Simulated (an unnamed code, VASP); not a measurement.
**Two plane-wave programs on CoSi**

The input POSCAR:

```
CoSi
1.0
    4.3832049128      0.0000000000      0.0000000000
    0.0000000000      4.3832049128      0.0000000000
    0.0000000000      0.0000000000      4.3832049128
Co Si
4 4
Direct
    0.1456728426      0.1456728426      0.1456728426
    0.3543271574      0.8543271574      0.6456728426
    0.6456728426      0.3543271574      0.8543271574
    0.8543271574      0.6456728426      0.3543271574
    0.8436094424      0.8436094424      0.8436094424
    0.6563905576      0.1563905576      0.3436094424
    0.3436094424      0.6563905576      0.1563905576
    0.1563905576      0.3436094424      0.6563905576
```

File INCAR.step1:

```
PREC = Accurate ; ENCUT = 520
ISMEAR = 0 ; SIGMA = 0.05
LREAL = False ; LASPH = True
NELM = 60 ; NBANDS = 36
GGA = PE ; ALGO = Normal
EDIFF = 1E-4 ; LWAVE = True
LCHARG = False
```

Contents of INCAR.step2:

```
PREC = Accurate ; ENCUT = 520
EDIFF = 1E-7 ; ISMEAR = 0
SIGMA = 0.05 ; LREAL = False
LASPH = True ; NELM = 60
ALGO = Normal ; ISIF = 2
LWAVE = False ; LCHARG = False
METAGGA = R2SCAN ; LMIXTAU = True
NBANDS = 36 ; ISTART = 1
```

Contents of KPOINTS:

```
regular mesh
0
Gamma
  8 8 8
```

Input for the unnamed code:

```yaml
crystal:
  lattice:
    - [4.3832049128, 0.0, 0.0]
    - [0.0, 4.3832049128, 0.0]
    - [0.0, 0.0, 4.3832049128]
  atoms:
    - { symbol: Co, position: [0.1456728426, 0.1456728426, 0.1456728426] }
    - { symbol: Co, position: [0.3543271574, 0.8543271574, 0.6456728426] }
    - { symbol: Co, position: [0.6456728426, 0.3543271574, 0.8543271574] }
    - { symbol: Co, position: [0.8543271574, 0.6456728426, 0.3543271574] }
    - { symbol: Si, position: [0.8436094424, 0.8436094424, 0.8436094424] }
    - { symbol: Si, position: [0.6563905576, 0.1563905576, 0.3436094424] }
    - { symbol: Si, position: [0.3436094424, 0.6563905576, 0.1563905576] }
    - { symbol: Si, position: [0.1563905576, 0.3436094424, 0.6563905576] }
basis:
  ecutwfc: 500
  ecutrho_ratio: 4
kpoints:
  mp_grid: { grid: [8, 8, 8] }
  band_path:
    path:
      - [[0.0, 0.0, 0.0], [0.0, 0.5, 0.0], [0.5, 0.5, 0.0], [0.0, 0.0, 0.0], [0.5, 0.5, 0.5], [0.0, 0.5, 0.0]]
      - [[0.5, 0.5, 0.5], [0.5, 0.5, 0.0], [0.5, 0.0, 0.0]]
    npoints: 14
hamiltonian:
  xc: r2scan
scf:
  occupations: { method: gaussian, width: 0.05 }
  n_extra_bands: 28
output:
  forces: true
  stress: true
  eigenvalues: true
  populations: true
  dos: { projected: true, de: 0.02, nscf_kmesh: { grid: [12, 12, 12] } }
  bader: true
```

Alike in both runs: task single point; functional r2SCAN; k mesh 8 × 8 × 8; occupations gaussian, width 0.05 eV; no spin polarisation.

|  | VASP | unnamed code |
| --- | --- | --- |
| version | VASP 6.6.1 | unnamed code |
| potentials or method | VASP PAW PBE potentials, release 64 (Co, Si) | scalar-relativistic, plane waves, PAW |
| plane-wave cutoff (eV) | 520 | 500 |
| valence electrons in the cell | 52 | 84 |

```tsv
	VASP	unnamed code	unnamed code less VASP
gap on the k mesh at the Fermi level (eV)	none	none	-
pressure (GPa)	0.1	0.0	-0.14
```

VASP's potentials were made for PBE, not for r2SCAN. A gap of «none» marks a metal or a gap that the smearing closes. VASP's potentials hold 52 valence electrons a cell and the unnamed code's 84, so a difference there can come from the potentials and not from the codes.

Run times:

|  | unnamed code | VASP |
| --- | --- | --- |
| wall time | 166 s | not given |
| run on | 4 threads | 1 core |
| processor | Intel Xeon at 2.5 GHz (Skylake/Cascade Lake) | Intel Xeon 8259CL |
| launch command | `dft run input.yaml --threads 4 --pin off --max-ram 10240MiB --backend cpu --events-out ev --progress --plain --runs-dir out` | `mpirun -np 1 vasp_std > vasp.out` |

Each time is that of a single run on a shared host, so it is rough. A time includes anything else that the run computed. The unnamed code was a development build.
